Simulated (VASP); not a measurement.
# GaSi7O15 (a cell with a defect) in VASP: notebook

Runs on GaSi7O15 (a cell with a defect). Level: PBE. Tasks: single point.

All numbers are computed with VASP 6.6.1; they aren't measurements. Logs are shortened: lines on timing, memory, paths and dates and some standing lists are left out, and cuts for length are marked.

## Step 1: The cell of the first run

The cell holds a defect, 23 atoms: a = 8.726 Å, b = 8.726 Å, c = 7.186 Å, α = 65.69°, β = 65.69°, γ = 48.63°.

## Step 2: Single point, PBE

Contents of INCAR:

```
  PREC = Accurate
  ENCUT = 520
  EDIFF = 1E-6
  ISMEAR = -1
  SIGMA = 0.01
  LREAL = False
  LASPH = True
  NELM = 120
  ALGO = Normal
  ISIF = 2
  LWAVE = False
  LCHARG = False
  GGA = PE
  NELECT = 130.0
  NBANDS = 82
  GGA_COMPAT = False
```

Contents of KPOINTS:

```
regular mesh
0
Gamma
  1 1 1
```

Contents of POSCAR:

```
GaSi7O15
1.0
    0.0000000000      5.0813926900      7.0944098900
    5.0813926900      0.0000000000      7.0944098900
    5.0813926900      5.0813926900      0.0000000000
Si Ga O
7 1 15
Direct
    0.2410271912      0.2462812744      0.4400387075
    0.7616552144      0.7360782199      0.9571577045
    0.0379633469      0.7016692383      0.1537465205
    0.6816974158      0.0315893595      0.5120536491
    0.4067047883      0.8372258882      0.3577465472
    0.9438361343      0.3185996056      0.8859839187
    0.0076061973      0.0015337483      0.3052582970
    0.4770115672      0.6003779332      0.8283144018
    0.1086394653      0.2324242353      0.6750583044
    0.5670077818      0.7556250317      0.1426931251
    0.9042826006      0.8788052474      0.3162722764
    0.4654356547      0.1859840086      0.4379001795
    0.8705329051      0.7979910011      1.0214035400
    0.2152954353      0.8234941623      0.3992135716
    0.7135139549      0.3857544065      0.9147291898
    0.0486352101      0.1214392503      0.0766985024
    0.5188008744      0.6996966262      0.5557405777
    0.2994751724      0.0845519750      0.3234483451
    0.9345659261      0.5043803124      0.9062108998
    0.2335729852      0.7050288669      1.0097792473
    0.7945475880      0.1391449953      0.4710785942
    0.1013716882      0.4812697712      0.3080503292
    0.6726434032      0.8920060831      0.7406822480
```

Potentials or basis: VASP PAW PBE potentials, release 64 (Si, Ga_d, O).

Command:

```sh
$ cat potpaw_PBE.64/Si/POTCAR potpaw_PBE.64/Ga_d/POTCAR potpaw_PBE.64/O/POTCAR > POTCAR
$ mpirun -np 1 vasp_gam > vasp.out
```

OUTCAR:

```text
PREC = Accurate
   ENCUT = 520
   EDIFF = 1E-6
   ISMEAR = -1
   LREAL = False
   LASPH = True
   NELM = 120
   ISIF = 2
   GGA = PE
   NELECT = 130.0

 ion  position               nearest neighbor table
   1  0.241  0.246  0.440-   9 1.62  18 1.62  22 1.62  12 1.65   5 3.07   4 3.14
   2  0.762  0.736  0.957-  19 1.62  10 1.62  13 1.63  23 1.65   6 3.04   3 3.07   5 3.13
   3  0.038  0.702  0.154-  20 1.60  22 1.61  13 1.62  11 1.76   7 3.05   2 3.07
   4  0.682  0.032  0.512-  12 1.59  23 1.60  21 1.64  11 1.84   7 2.49   1 3.14
   5  0.407  0.837  0.358-  17 1.62  10 1.63  18 1.64  14 1.65   7 2.89   1 3.07   2 3.13
   6  0.944  0.319  0.886-  15 1.62   9 1.63  19 1.63  16 1.64   2 3.04   7 3.09
   7  0.008  0.002  0.305-  16 1.59  14 1.61  21 1.65  11 1.76   4 2.49   5 2.89   3 3.05   6 3.09

   8  0.477  0.600  0.828-  15 1.77  17 1.78  20 1.78
   9  0.109  0.232  0.675-   1 1.62   6 1.63
  10  0.567  0.756  0.143-   2 1.62   5 1.63
  11  0.904  0.879  0.316-   3 1.76   7 1.76   4 1.84
  12  0.465  0.186  0.438-   4 1.59   1 1.65
  13  0.871  0.798  0.021-   3 1.62   2 1.63
  14  0.215  0.823  0.399-   7 1.61   5 1.65
  15  0.714  0.386  0.915-   6 1.62   8 1.77
  16  0.049  0.121  0.077-   7 1.59   6 1.64
  17  0.519  0.700  0.556-   5 1.62   8 1.78
  18  0.299  0.085  0.323-   1 1.62   5 1.64
  19  0.935  0.504  0.906-   2 1.62   6 1.63
  20  0.234  0.705  0.010-   3 1.60   8 1.78
  21  0.795  0.139  0.471-   4 1.64   7 1.65
  22  0.101  0.481  0.308-   3 1.61   1 1.62
  23  0.673  0.892  0.741-   4 1.60   2 1.65

  LATTYP: Found a body centered tetragonal cell.
 ALAT       =     7.1861744579
 C/A-ratio  =     1.9744608015

  Lattice vectors:

 A1 = (  -5.0813926900,   0.0000000000,   7.0944098900)
 A2 = (   5.0813926900,   0.0000000000,   7.0944098900)
 A3 = (   0.0000000000,   5.0813926900,  -7.0944098900)

Analysis of symmetry for initial positions (statically):
=====================================================================
 Subroutine PRICEL returns:
 Original cell was already a primitive cell.

 Routine SETGRP: Setting up the symmetry group for a
 body centered tetragonal supercell.

 Subroutine GETGRP returns: Found  1 space group operations
 (whereof  1 operations were pure point group operations)
 out of a pool of 16 trial point group operations.

The static configuration has the point symmetry C_1 .

Analysis of symmetry for dynamics (positions and initial velocities):
=====================================================================
 Subroutine PRICEL returns:
 Original cell was already a primitive cell.

 Routine SETGRP: Setting up the symmetry group for a
 body centered tetragonal supercell.

 Subroutine GETGRP returns: Found  1 space group operations
 (whereof  1 operations were pure point group operations)
 out of a pool of 16 trial point group operations.

The dynamic configuration has the point symmetry C_1 .

 Subroutine INISYM returns: Found  1 space group operations
 (whereof  1 operations are pure point group operations),
 and found     1 'primitive' translations

----------------------------------------------------------------------------------------

                                     Primitive cell

  volume of cell :     366.3632

  direct lattice vectors                    reciprocal lattice vectors
     0.000000000  5.081392690  7.094409890    -0.098398221  0.098398221  0.070478025
     5.081392690  0.000000000  7.094409890     0.098398221 -0.098398221  0.070478025
     5.081392690  5.081392690  0.000000000     0.098398221  0.098398221 -0.070478025

  length of vectors
     8.726465685  8.726465685  7.186174458     0.155985806  0.155985806  0.155985806

  position of ions in fractional coordinates (direct lattice)
     0.241027191  0.246281274  0.440038708
     0.761655214  0.736078220  0.957157704
     0.037963347  0.701669238  0.153746521
     0.681697416  0.031589360  0.512053649
     0.406704788  0.837225888  0.357746547
     0.943836134  0.318599606  0.885983919
[... 15 lines left out ...]
     0.101371688  0.481269771  0.308050329
     0.672643403  0.892006083  0.740682248

  ion indices of the primitive-cell ions
   primitive index   ion index
                 1           1
                 2           2
                 3           3
                 4           4
                 5           5
                 6           6
[... 15 lines left out ...]
                22          22
                23          23

----------------------------------------------------------------------------------------

 KPOINTS: regular mesh

Automatic generation of k-mesh.
 Grid dimensions read from file:
 generate k-points for:    1    1    1

 Generating k-lattice:

  Cartesian coordinates                     Fractional coordinates (reciprocal lattice)
    -0.098398221  0.098398221  0.070478025     1.000000000  0.000000000  0.000000000
     0.098398221 -0.098398221  0.070478025     0.000000000  1.000000000  0.000000000
     0.098398221  0.098398221 -0.070478025    -0.000000000 -0.000000000  1.000000000

  Length of vectors
     0.155985806  0.155985806  0.155985806

  Shift w.r.t. Gamma in fractional coordinates (k-lattice)
     0.000000000  0.000000000  0.000000000

 Subroutine IBZKPT returns following result:
 ===========================================

 Found      1 irreducible k-points:

 Following reciprocal coordinates:
            Coordinates               Weight
  0.000000  0.000000  0.000000      1.000000
   k-points           NKPTS =      1   k-points in BZ     NKDIM =      1   number of bands    NBANDS=     82
   number of dos      NEDOS =    301   number of ions     NIONS =     23
   total plane-waves  NPLWV = 264600
   dimension x,y,z NGX =    70 NGY =   70 NGZ =   54
   dimension x,y,z NGXF=   140 NGYF=  140 NGZF=  108
   ions per type =               7   1  15
   NGX,Y,Z   is equivalent  to a cutoff of  13.34, 13.34, 12.49 a.u.
   NGXF,Y,Z  is equivalent  to a cutoff of  26.67, 26.67, 24.98 a.u.
 SYSTEM =  unknown system
   PREC   = accura    normal or accurate (medium, high low for compatibility)
   ISTART =      0    job   : 0-new  1-cont  2-samecut
   ICHARG =      2    charge: 1-file 2-atom 10-const
   ISPIN  =      1    spin polarized calculation?
   LNONCOLLINEAR =      F non collinear calculations
   LSORBIT =      F    spin-orbit coupling
   LASPH  =      T    aspherical Exc in radial PAW
   ENCUT  =  520.0 eV  38.22 Ry    6.18 a.u.  16.23 16.23 13.36*2*pi/ulx,y,z
   NELM   =    120;   NELMIN=  2; NELMDL= -5     # of ELM steps
   EDIFF  = 0.1E-05   stopping-criterion for ELM
   LREAL  =      F    real-space projection
   EDIFFG = 0.1E-04   stopping-criterion for IOM
   NSW    =      0    number of steps for IOM
   IBRION =     -1    ionic relax: 0-MD 1-quasi-New 2-CG
   NFREE  =      0    steps in history (QN), initial steepest desc. (CG)
   ISIF   =      2    stress and relaxation
   ISYM   =      2    0-nonsym 1-usesym 2-fastsym
   POTIM  = 0.5000    time-step for ionic-motion
   TEBEG  =    0.0;   TEEND  =   0.0 temperature during run
   PSTRESS=    0.0 pullay stress
   NELECT =     130.0000    total number of electrons
   NUPDOWN=      -1.0000    fix difference up-down
   EMIN   =  10.00;   EMAX   =-10.00  energy-range for DOS
   EFERMI =   0.00;   METHOD = LEGACY
   ISMEAR =    -1;   SIGMA  =   0.01  broadening in eV -4-tet -1-fermi 0-gaus
   EFERMI_NEDOS =   21; number of points for ismear=-14 and -15
   IALGO  =     38    algorithm
   IMIX   =      4    mixing-type and parameters
     AMIX     =   0.40;   BMIX     =  1.00
     AMIX_MAG =   1.60;   BMIX_MAG =  1.00
  volume/ion in A,a.u.               =      15.93       107.49
  Fermi-wavevector in a.u.,A,eV,Ry     =   1.159005  2.190202 18.276609  1.343293
  Thomas-Fermi vector in A             =   2.295602
   LORBIT       =      0    0 simple, 1 ext, 2 COOP (PROOUT), +10 PAW based schemes
   GGA     = PE    functional components
   LHFCALC =     F    Hartree Fock is set to
   AEXX    =    0.0000 exact exchange contribution
   IVDW    =     0    specifies the selected vdW correction
   LEPSILON=     F    determine dielectric tensor
   LRPA    =     F    only Hartree local field effects (RPA)
 non-spin polarized calculation
  energy-cutoff  :      520.00
  volume of cell :      366.36
 maximum number of plane-waves:      4932
 NGX is ok and might be reduce to    70
   NGX = 33   NGY = 33   NGZ = 27

 number of electron     130.0000003 magnetization

 Free energy of the ion-electron system (eV)
  ---------------------------------------------------
  ext. energy  EPLUGINS =         0.00000000
  ---------------------------------------------------
  free energy    TOTEN  =      -176.09649109 eV

  energy without entropy =     -176.09649109  energy(sigma->0) =     -176.09649109

 E-fermi :  -0.3520     XC(G=0):  -7.9574

 val. band max:       -0.6544816805   @ k =   0.0000   0.0000   0.0000
 cond. band min:       3.8161269220   @ k =   0.0000   0.0000   0.0000
 fundamental gap:      4.4706086025
 Fermi energy:        -0.3519704836

 k-point     1 :       0.0000    0.0000    0.0000
  band No.  band energies     occupation
      1     -20.4935      2.00000
      2     -19.3767      2.00000
      3     -19.0602      2.00000
      4     -18.9936      2.00000
      5     -18.9814      2.00000
      6     -18.7755      2.00000
[... 69 lines left out ...]
     76       8.6407      0.00000
     77       8.7925      0.00000
 [bands above 77 left out]

------------------------ aborting loop because EDIFF is reached ----------------------------------------

  FORCE on cell =-STRESS in cart. coord.  units (eV):
  Direction    XX          YY          ZZ          XY          YZ          ZX
  --------------------------------------------------------------------------------------
  -------------------------------------------------------------------------------------
  Total      -11.8184971     -5.8949620     -3.7553193     -0.1090290      0.7065071      3.6775292
  in kB      -51.6845864    -25.7798155    -16.4227418     -0.4768049      3.0896929     16.0825505
  external PRESSURE =     -31.2957145 kB  Pullay stress =       0.0000000 kB

 VOLUME and BASIS-vectors are now :
 -----------------------------------------------------------------------------
  energy-cutoff  :      520.00
  volume of cell :      366.36
      direct lattice vectors                 reciprocal lattice vectors
     0.000000000  5.081392690  7.094409890    -0.098398221  0.098398221  0.070478025
     5.081392690  0.000000000  7.094409890     0.098398221 -0.098398221  0.070478025
     5.081392690  5.081392690  0.000000000     0.098398221  0.098398221 -0.070478025

 POSITION                                       TOTAL-FORCE (eV/Angst)
 -----------------------------------------------------------------------------------
      3.48746      3.46076      3.45717        -0.000905     -0.011477      0.026225
      8.60400      8.73396     10.62553         0.003985     -0.054072      0.010164
      4.34670      0.97415      5.24726         0.048077     -0.011416     -0.026082
      2.76246      6.06592      5.06035         0.005556     -0.026978     -0.049441
      6.07212      3.88448      8.82495        -0.042207     -0.008682     -0.005191
      6.12096      9.29803      8.95624        -0.043734      0.039677      0.013881
[... 15 lines left out ...]
      4.01085      2.08043      4.13350         0.000158      0.009320      0.011741
      8.29633      7.18166     11.10026         0.003558      0.044020     -0.003553
 -----------------------------------------------------------------------------------
    total drift:                               -0.001061     -0.000164      0.001141

  FREE ENERGIE OF THE ION-ELECTRON SYSTEM (eV)
  ---------------------------------------------------
  free  energy   TOTEN  =      -176.0964910893 eV

  energy  without entropy=     -176.0964910893  energy(sigma->0) =     -176.09649109
```

Run time: 72 s. Hardware: 1 thread of AMD EPYC 7R13 (Zen 3), shared host; peak memory 0.53 GiB.

What came out:

```
Free energy   : -176.0965 eV
Largest force : 0.070 eV/Å
```

Forces in eV/Å, atoms in the order of the input:
```
Si  -0.001 -0.011  0.026
Si   0.004 -0.054  0.010
Si   0.048 -0.011 -0.026
Si   0.006 -0.027 -0.049
Si  -0.042 -0.009 -0.005
Si  -0.044  0.040  0.014
Si  -0.029  0.012  0.021
Ga  -0.010  0.011 -0.001
O    0.017 -0.009  0.008
O    0.014  0.009  0.005
O   -0.014 -0.014 -0.007
O   -0.002 -0.025 -0.031
O   -0.001  0.004 -0.012
O   -0.005  0.016  0.003
O    0.016 -0.017 -0.008
O    0.008 -0.019 -0.004
O    0.010  0.015 -0.005
O   -0.002  0.009 -0.009
O   -0.011  0.000 -0.012
O   -0.019  0.013  0.035
O    0.054  0.014  0.042
O    0.000  0.009  0.012
O    0.004  0.044 -0.004
```

Caveat: the k points lie up to 0.98 Å⁻¹ apart; the cell carries a net charge on a neutralising background, which shifts energy and pressure; the cell is charged against a uniform background, so pressure and absolute levels hang on convention.

## Step 3: Single point, PBE

Contents of INCAR:

```
PREC = Accurate ; ENCUT = 520
EDIFF = 1E-6 ; ISMEAR = -1
SIGMA = 0.01 ; LREAL = False
LASPH = True ; NELM = 120
ALGO = Normal ; ISIF = 2
LWAVE = False ; LCHARG = False
GGA = PE ; NBANDS = 82
NELECT = 130.0 ; GGA_COMPAT = False
```

KPOINTS is that of step 2.

Contents of POSCAR:

```
GaSi7O15
1.0
    0.0000000000      5.0813926900      7.0944098900
    5.0813926900      0.0000000000      7.0944098900
    5.0813926900      5.0813926900      0.0000000000
Si Ga O
7 1 15
Direct
    0.2517925064      0.2410461693      0.4571650028
    0.7259085757      0.7551970765      0.9470192160
   -0.0292823876      0.7014737888      0.2077623755
    0.5749902861      0.1693639015      0.6136019912
    0.4113232335      0.8352972996      0.3603027773
    0.9400706490      0.3135807986      0.8928917111
   -0.0000902949      0.0054779322      0.3131014646
    0.5917162318      0.4418769402      0.7218000824
    0.1077684622      0.2240126799      0.6828171968
    0.5348393190      0.7697083315      0.1326023342
    0.9725930726      0.8527111452      0.2675682145
    0.4264506571      0.2529772435      0.4627157722
    0.8477163830      0.7932006389      1.0358453509
    0.1965141498      0.8546865460      0.4269146675
    0.7294617631      0.3440134696      0.9149290078
    0.0448803711      0.1405605986      0.0938705471
    0.5619001849      0.6640511144      0.5280157761
    0.3550280817      0.0599208577      0.3410719026
    0.8954190050      0.5304753438      0.8823055062
    0.4629492313      0.3334066384      0.7585814591
    0.7870674962      0.1526566336      0.4661134166
    0.0959282793      0.4632517164      0.3049032075
    0.6441936475      0.9359654595      0.7441743825
```

Potentials or basis: VASP PAW PBE potentials, release 64 (Si, Ga_d, O).

Command:

```sh
$ cat potpaw_PBE.64/Si/POTCAR potpaw_PBE.64/Ga_d/POTCAR potpaw_PBE.64/O/POTCAR > POTCAR
$ mpirun -np 1 vasp_gam > vasp.out
```

Wall time 58 s (1 thread of AMD EPYC 7R13 (Zen 3), shared host); peak memory 0.51 GiB.

It converged, with:

```yaml
Free_energy: -175.6271 eV
Largest_force: 0.068 eV/Å
```

Forces on the atoms (eV/Å):
```
Si  -0.024 -0.059  0.014
Si  -0.016 -0.007  0.035
Si   0.019  0.000  0.019
Si  -0.043 -0.030 -0.021
Si  -0.005 -0.031  0.011
Si  -0.021  0.047  0.038
Si  -0.033 -0.001 -0.026
Ga   0.029  0.025  0.000
O    0.014 -0.009  0.004
O    0.010  0.009 -0.002
O    0.039  0.016  0.038
O    0.013  0.027  0.001
O   -0.025 -0.049 -0.040
O    0.000  0.011  0.003
O    0.006 -0.029 -0.029
O   -0.003 -0.018  0.005
O   -0.007  0.034  0.000
O   -0.008  0.007 -0.020
O   -0.010  0.008 -0.016
O    0.044  0.002 -0.011
O    0.012 -0.001 -0.009
O   -0.012  0.060 -0.018
O    0.021 -0.010  0.023
```

Levels at points of the mesh, in eV from the Fermi level:
| k point | band 63 | band 64 | band 65 | band 66 | band 67 | band 68 |
| --- | --- | --- | --- | --- | --- | --- |
| (0.00, 0.00, 0.00) | -0.58 | -0.50 | -0.27 | 3.67 | 5.14 | 5.41 |

Caveat: the k points lie up to 0.98 Å⁻¹ apart; the cell carries a net charge on a neutralising background, which shifts energy and pressure; the cell is charged against a uniform background, so pressure and absolute levels hang on convention.
